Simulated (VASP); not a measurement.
# Sc2BSb3 (P-4m2) in VASP: single point with PBE

Aim: the single point of Sc2BSb3 with PBE.

Everything below comes from runs of VASP 6.6.1. Logs are shortened: lines on timing, memory, paths and dates and some standing lists are left out, and cuts for length are marked.

**1. The cell of the first run**

The structure is tetragonal, space group P-4m2 (No. 115). The conventional cell has a = 3.955 Å, b = 3.955 Å, c = 8.971 Å, α = 90.00°, β = 90.00°, γ = 90.00°. Sc (site symmetry 2mm) has 2 B at 2.93 Å and 7 Sb at 2.93 to 3.44 Å and 4 Sc at 3.95 Å within 4.0 Å. B (site symmetry -4m2) has 4 Sb at 2.35 Å and 4 Sc at 2.93 Å within 3.1 Å. Within 3.1 Å of Sb (site symmetry 2mm) lie 2 B at 2.35 Å and 4 Sc at 2.93 Å. Within 4.0 Å of Sb (site symmetry -4m2) lie 4 Sc at 3.05 Å and 8 Sb at 3.77 to 3.95 Å.

**2. Single point, PBE**

Contents of INCAR:

```
SYSTEM = Sc2BSb3
ALGO     = Normal         ! electronic algorithm
EDIFF    = 1E-6           ! SCF threshold, eV
ENCUT    = 500            ! plane-wave cutoff, eV
GGA      = PE             ! functional
GGA_COMPAT= .FALSE.      
ISIF     = 2              ! what is computed and relaxed
ISMEAR   = 0              ! smearing method
LASPH    = .TRUE.         ! aspherical terms in the spheres
LCHARG   = .FALSE.        ! write CHGCAR
LREAL    = .FALSE.        ! projectors in reciprocal space
LWAVE    = .FALSE.        ! write WAVECAR
NBANDS   = 29             ! bands
NELM     = 120            ! most SCF steps
PREC     = Accurate       ! precision mode
SIGMA    = 0.2            ! smearing width, eV
```

Contents of KPOINTS:

```
k-points
0
G
  4 4 2
  0 0 0
```

Contents of POSCAR:

```
Sc2BSb3
1.0
    3.9546002183      0.0000000000      0.0000000000
    0.0000000000      3.9546002183      0.0000000000
    0.0000000000      0.0000000000      8.9712879049
Sc B Sb
2 1 3
Direct
    0.5000000000      0.0000000000      0.2416650444
    0.0000000000      0.5000000000      0.7583349556
    0.0000000000      0.0000000000      0.0000000000
    0.0000000000      0.5000000000      0.1423145345
    0.5000000000      0.0000000000      0.8576854655
    0.5000000000      0.5000000000      0.5000000000
```

Potentials or basis: VASP PAW PBE potentials, release 64 (Sc_sv, B, Sb).

Launch:

```console
cat potpaw_PBE.64/Sc_sv/POTCAR potpaw_PBE.64/B/POTCAR potpaw_PBE.64/Sb/POTCAR > POTCAR
mpirun -np 1 vasp_std > vasp.out
```

OUTCAR:

```text
SYSTEM = Sc2BSb3
   EDIFF = 1E-6
   ENCUT = 500
   GGA = PE
   ISIF = 2
   ISMEAR = 0
   LASPH = .TRUE.
   LREAL = .FALSE.
   NELM = 120
   PREC = Accurate

 ion  position               nearest neighbor table
   1  0.500  0.000  0.242-   4 2.93   4 2.93   4 2.93   4 2.93   6 3.05   6 3.05   5 3.44
   2  0.000  0.500  0.758-   5 2.93   5 2.93   5 2.93   5 2.93   6 3.05   6 3.05   4 3.44
   3  0.000  0.000  0.000-   4 2.35   5 2.35   4 2.35   5 2.35
   4  0.000  0.500  0.142-   3 2.35   3 2.35   1 2.93   1 2.93   1 2.93   1 2.93   2 3.44   6 3.77
                             6 3.77
   5  0.500  0.000  0.858-   3 2.35   3 2.35   2 2.93   2 2.93   2 2.93   2 2.93   1 3.44   6 3.77
                             6 3.77
   6  0.500  0.500  0.500-   1 3.05   2 3.05   1 3.05   2 3.05   4 3.77   5 3.77   5 3.77   4 3.77

  LATTYP: Found a simple tetragonal cell.
 ALAT       =     3.9546002183
 C/A-ratio  =     2.2685701233

  Lattice vectors:

 A1 = (   3.9546002183,   0.0000000000,   0.0000000000)
 A2 = (   0.0000000000,   3.9546002183,   0.0000000000)
 A3 = (   0.0000000000,   0.0000000000,   8.9712879049)

Analysis of symmetry for initial positions (statically):
=====================================================================
 Subroutine PRICEL returns:
 Original cell was already a primitive cell.

 Routine SETGRP: Setting up the symmetry group for a
 simple tetragonal supercell.

 Subroutine GETGRP returns: Found  8 space group operations
 (whereof  8 operations were pure point group operations)
 out of a pool of 16 trial point group operations.

The static configuration has the point symmetry D_2d.

Analysis of symmetry for dynamics (positions and initial velocities):
=====================================================================
 Subroutine PRICEL returns:
 Original cell was already a primitive cell.

 Routine SETGRP: Setting up the symmetry group for a
 simple tetragonal supercell.

 Subroutine GETGRP returns: Found  8 space group operations
 (whereof  8 operations were pure point group operations)
 out of a pool of 16 trial point group operations.

The dynamic configuration has the point symmetry D_2d.

 Subroutine INISYM returns: Found  8 space group operations
 (whereof  8 operations are pure point group operations),
 and found     1 'primitive' translations

----------------------------------------------------------------------------------------

                                     Primitive cell

  volume of cell :     140.3007

  direct lattice vectors                    reciprocal lattice vectors
     3.954600218  0.000000000  0.000000000     0.252870061  0.000000000  0.000000000
     0.000000000  3.954600218  0.000000000     0.000000000  0.252870061  0.000000000
     0.000000000  0.000000000  8.971287905     0.000000000  0.000000000  0.111466716

  length of vectors
     3.954600218  3.954600218  8.971287905     0.252870061  0.252870061  0.111466716

  position of ions in fractional coordinates (direct lattice)
     0.500000000  0.000000000  0.241665044
     0.000000000  0.500000000  0.758334956
     0.000000000  0.000000000  0.000000000
     0.000000000  0.500000000  0.142314535
     0.500000000  0.000000000  0.857685465
     0.500000000  0.500000000  0.500000000

  ion indices of the primitive-cell ions
   primitive index   ion index
                 1           1
                 2           2
                 3           3
                 4           4
                 5           5
                 6           6

----------------------------------------------------------------------------------------

 KPOINTS: k-points

Automatic generation of k-mesh.
 Grid dimensions read from file:
 generate k-points for:    4    4    2

 Generating k-lattice:

  Cartesian coordinates                     Fractional coordinates (reciprocal lattice)
     0.063217515  0.000000000  0.000000000     0.250000000  0.000000000  0.000000000
     0.000000000  0.063217515  0.000000000     0.000000000  0.250000000  0.000000000
     0.000000000  0.000000000  0.055733358     0.000000000  0.000000000  0.500000000

  Length of vectors
     0.063217515  0.063217515  0.055733358

  Shift w.r.t. Gamma in fractional coordinates (k-lattice)
     0.000000000  0.000000000  0.000000000

 Subroutine IBZKPT returns following result:
 ===========================================

 Found     12 irreducible k-points:

 Following reciprocal coordinates:
            Coordinates               Weight
  0.000000  0.000000  0.000000      1.000000
  0.250000  0.000000  0.000000      4.000000
  0.500000  0.000000  0.000000      2.000000
  0.250000  0.250000  0.000000      4.000000
  0.500000  0.250000  0.000000      4.000000
  0.500000  0.500000  0.000000      1.000000
  0.000000  0.000000  0.500000      1.000000
  0.250000  0.000000  0.500000      4.000000
  0.500000  0.000000  0.500000      2.000000
  0.250000  0.250000  0.500000      4.000000
  0.500000  0.250000  0.500000      4.000000
  0.500000  0.500000  0.500000      1.000000
   k-points           NKPTS =     12   k-points in BZ     NKDIM =     12   number of bands    NBANDS=     29
   number of dos      NEDOS =    301   number of ions     NIONS =      6
   total plane-waves  NPLWV =  63000
   dimension x,y,z NGX =    30 NGY =   30 NGZ =   70
   dimension x,y,z NGXF=    60 NGYF=   60 NGZF=  140
   ions per type =               2   1   3
   NGX,Y,Z   is equivalent  to a cutoff of  12.61, 12.61, 12.97 a.u.
   NGXF,Y,Z  is equivalent  to a cutoff of  25.22, 25.22, 25.94 a.u.
 SYSTEM =  Sc2BSb3
   PREC   = accura    normal or accurate (medium, high low for compatibility)
   ISTART =      0    job   : 0-new  1-cont  2-samecut
   ICHARG =      2    charge: 1-file 2-atom 10-const
   ISPIN  =      1    spin polarized calculation?
   LNONCOLLINEAR =      F non collinear calculations
   LSORBIT =      F    spin-orbit coupling
   LASPH  =      T    aspherical Exc in radial PAW
   ENCUT  =  500.0 eV  36.75 Ry    6.06 a.u.   7.21  7.21 16.36*2*pi/ulx,y,z
   NELM   =    120;   NELMIN=  2; NELMDL= -5     # of ELM steps
   EDIFF  = 0.1E-05   stopping-criterion for ELM
   LREAL  =      F    real-space projection
   EDIFFG = 0.1E-04   stopping-criterion for IOM
   NSW    =      0    number of steps for IOM
   IBRION =     -1    ionic relax: 0-MD 1-quasi-New 2-CG
   NFREE  =      0    steps in history (QN), initial steepest desc. (CG)
   ISIF   =      2    stress and relaxation
   ISYM   =      2    0-nonsym 1-usesym 2-fastsym
   POTIM  = 0.5000    time-step for ionic-motion
   TEBEG  =    0.0;   TEEND  =   0.0 temperature during run
   PSTRESS=    0.0 pullay stress
   NELECT =      40.0000    total number of electrons
   NUPDOWN=      -1.0000    fix difference up-down
   EMIN   =  10.00;   EMAX   =-10.00  energy-range for DOS
   EFERMI =   0.00;   METHOD = LEGACY
   ISMEAR =     0;   SIGMA  =   0.20  broadening in eV -4-tet -1-fermi 0-gaus
   EFERMI_NEDOS =   21; number of points for ismear=-14 and -15
   IALGO  =     38    algorithm
   IMIX   =      4    mixing-type and parameters
     AMIX     =   0.40;   BMIX     =  1.00
     AMIX_MAG =   1.60;   BMIX_MAG =  1.00
  volume/ion in A,a.u.               =      23.38       157.80
  Fermi-wavevector in a.u.,A,eV,Ry     =   1.077477  2.036137 15.795787  1.160958
  Thomas-Fermi vector in A             =   2.213390
   LORBIT       =      0    0 simple, 1 ext, 2 COOP (PROOUT), +10 PAW based schemes
   GGA     = PE    functional components
   LHFCALC =     F    Hartree Fock is set to
   AEXX    =    0.0000 exact exchange contribution
   IVDW    =     0    specifies the selected vdW correction
   LEPSILON=     F    determine dielectric tensor
   LRPA    =     F    only Hartree local field effects (RPA)
 non-spin polarized calculation
 Gauss-broadening in eV      SIGMA  =   0.20
  energy-cutoff  :      500.00
  volume of cell :      140.30
 maximum number of plane-waves:      3576
 NGX is ok and might be reduce to    30

 number of electron      40.0000002 magnetization

 Free energy of the ion-electron system (eV)
  ---------------------------------------------------
  ext. energy  EPLUGINS =         0.00000000
  ---------------------------------------------------
  free energy    TOTEN  =       -32.18330094 eV

  energy without entropy =      -32.07286425  energy(sigma->0) =      -32.12808260

 E-fermi :   6.4449     XC(G=0):  -9.9211

 val. band max:        6.4386084510   @ k =   0.5000   0.2500   0.0000
 cond. band min:       6.4682975344   @ k =   0.0000   0.0000   0.5000
 fundamental gap:      0.0296890834
 Fermi energy:         6.4448618152

 k-point     1 :       0.0000    0.0000    0.0000
  band No.  band energies     occupation
      1     -43.5357      2.00000
      2     -43.5356      2.00000
      3     -22.2556      2.00000
      4     -22.2556      2.00000
      5     -22.1732      2.00000
      6     -22.1674      2.00000
[... 21 lines left out ...]
     28       8.2556      0.00000
     29       9.3302      0.00000

 k-point     2 :       0.2500    0.0000    0.0000
  band No.  band energies     occupation
      1     -43.5348      2.00000
      2     -43.5347      2.00000
      3     -22.2749      2.00000
      4     -22.2528      2.00000
      5     -22.1702      2.00000
      6     -22.1661      2.00000
[... 21 lines left out ...]
     28       8.9068      0.00000
     29       9.5441      0.00000

 k-point     3 :       0.5000    0.0000    0.0000
  band No.  band energies     occupation
      1     -43.5338      2.00000
      2     -43.5338      2.00000
      3     -22.2940      2.00000
      4     -22.2500      2.00000
      5     -22.1664      2.00000
      6     -22.1657      2.00000
[... 254 lines left out ...]
      5     -22.1639      2.00000
      6     -22.1634      2.00000
[... 21 lines left out ...]
     28       8.9564      0.00000
     29       9.3810      0.00000

 k-point    12 :       0.5000    0.5000    0.5000
  band No.  band energies     occupation
      1     -43.5319      2.00000
      2     -43.5319      2.00000
      3     -22.2872      2.00000
      4     -22.2863      2.00000
      5     -22.1612      2.00000
      6     -22.1612      2.00000
[... 21 lines left out ...]
     28       8.7980      0.00000
     29       8.8303      0.00000

------------------------ aborting loop because EDIFF is reached ----------------------------------------

  FORCE on cell =-STRESS in cart. coord.  units (eV):
  Direction    XX          YY          ZZ          XY          YZ          ZX
  --------------------------------------------------------------------------------------
  -------------------------------------------------------------------------------------
  Total        0.4152694      0.4152694      0.2588544      0.0000000     -0.0000000      0.0000000
  in kB        4.7422074      4.7422074      2.9560120      0.0000000     -0.0000000      0.0000000
  external PRESSURE =       4.1468090 kB  Pullay stress =       0.0000000 kB

 VOLUME and BASIS-vectors are now :
 -----------------------------------------------------------------------------
  energy-cutoff  :      500.00
  volume of cell :      140.30
      direct lattice vectors                 reciprocal lattice vectors
     3.954600218  0.000000000  0.000000000     0.252870061  0.000000000  0.000000000
     0.000000000  3.954600218  0.000000000     0.000000000  0.252870061  0.000000000
     0.000000000  0.000000000  8.971287905     0.000000000  0.000000000  0.111466716

 POSITION                                       TOTAL-FORCE (eV/Angst)
 -----------------------------------------------------------------------------------
      1.97730      0.00000      2.16805        -0.000000     -0.000000     -0.030048
      0.00000      1.97730      6.80324         0.000000     -0.000000      0.030048
      0.00000      0.00000      0.00000         0.000000     -0.000000      0.000000
      0.00000      1.97730      1.27674         0.000000     -0.000000      0.053276
      1.97730      0.00000      7.69454         0.000000      0.000000     -0.053276
      1.97730      1.97730      4.48564         0.000000      0.000000      0.000000
 -----------------------------------------------------------------------------------
    total drift:                                0.000000      0.000000      0.000000

  FREE ENERGIE OF THE ION-ELECTRON SYSTEM (eV)
  ---------------------------------------------------
  free  energy   TOTEN  =       -32.1833009439 eV

  energy  without entropy=      -32.0728642493  energy(sigma->0) =      -32.12808260
```

Wall time 54 s (1 thread of Intel Xeon (Emerald Rapids), shared host); peak memory 0.26 GiB.

Results:

```
Free energy            : -32.1833 eV
Pressure               : 0.4 GPa
Largest force          : 0.053 eV/Å
Band gap on the k mesh : zero (bands 20 and 21 overlap by 0.13 eV)
```

Forces on the atoms (eV/Å):
```
Sc   0.000  0.000 -0.030
Sc   0.000  0.000  0.030
B    0.000  0.000  0.000
Sb   0.000  0.000  0.053
Sb   0.000  0.000 -0.053
Sb   0.000  0.000  0.000
```

Caveat: the k points lie up to 0.40 Å⁻¹ apart; semilocal functionals underestimate gaps, and a narrow one can read as zero; spin-orbit coupling is left out, which moves the levels of the heavy elements.

The gap in the log of VASP goes by the Fermi energy; the results here count the filled bands.